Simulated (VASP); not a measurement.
A run of VASP 6.6.1:

The input INCAR:

```
SYSTEM = Re
  PREC = Accurate
  ENCUT = 520
  EDIFF = 1E-6
  ISMEAR = 0
  SIGMA = 0.15
  LREAL = .False.
  LASPH = .True.
  NELM = 100
  ALGO = Normal
  ISIF = 2
  LWAVE = .False.
  LCHARG = .False.
  GGA = PE
  NBANDS = 14
```

The input KPOINTS:

```
Automatic mesh
0
Gamma
  18 18 10
  0 0 0
```

Contents of POSCAR:

```
Re
1.0
    2.7748241524      0.0000000000      0.0000000000
   -1.3874120762      2.4030682070      0.0000000000
    0.0000000000      0.0000000000      3.9461000000
Re
2
Direct
    0.3333333333      0.6666666667      0.2500000000
    0.6666666667      0.3333333333      0.7500000000
```

Potentials or basis: VASP PAW PBE potentials, release 64 (Re).

Launch:

```console
$ cat potpaw_PBE.64/Re/POTCAR > POTCAR
$ mpirun -np 1 vasp_std > vasp.out
```

Hardware: 1 thread of Intel Xeon 8481C (shared host).

Question: Estimate the wall time of this run.

Answer: Run time: 49 s on 1 thread of Intel Xeon 8481C (shared host), peak memory 0.2 GiB. Counts: scf iterations 11, k points 222.
